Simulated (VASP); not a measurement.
A run of VASP 6.6.1 is set up as follows.

INCAR

```
SYSTEM = Ti
PREC     = Accurate       ! precision mode
ENCUT    = 520            ! plane-wave cutoff, eV
EDIFF    = 1E-6           ! SCF threshold, eV
ISMEAR   = -1             ! smearing method
SIGMA    = 0.15           ! smearing width, eV
LREAL    = .FALSE.        ! projectors in reciprocal space
LASPH    = .TRUE.         ! aspherical terms in the spheres
NELM     = 60             ! most SCF steps
ALGO     = Fast           ! electronic algorithm
ISIF     = 2              ! what is computed and relaxed
LWAVE    = .FALSE.        ! write WAVECAR
LCHARG   = .FALSE.        ! write CHGCAR
GGA      = PS             ! functional
NBANDS   = 25             ! bands
```

KPOINTS

```
regular mesh
0
G
  12 12 14
  0 0 0
```

Contents of POSCAR:

```
Ti
1.0
    4.5546524779      0.0000000000      0.0000000000
   -2.2773262389      3.9444447512      0.0000000000
    0.0000000000      0.0000000000      2.8137745807
Ti
3
Direct
    0.0000000000      0.0000000000      0.0000000000
    0.3333333333      0.6666666667      0.5000000000
    0.6666666667      0.3333333333      0.5000000000
```

Potentials or basis: VASP PAW PBE potentials, release 64 (Ti_sv).

Launch:

```sh
$ cat potpaw_PBE.64/Ti_sv/POTCAR > POTCAR
$ mpirun -np 1 vasp_std > vasp.out
```

Question: What does it give for the pressure?

Answer: -2.5 GPa.

Question: What does it give for the band gap on the k mesh?

Answer: Zero (bands 18 and 19 overlap by 0.29 eV).

Caveat: the PAW data sets were made with another functional, which shifts forces and pressure a little.

Timing: the PBEsol single point behind this (3 atoms in its input) took 12 min (wall time) on one MPI rank of AMD EPYC 7R13 (Zen 3). The host was shared with other jobs.
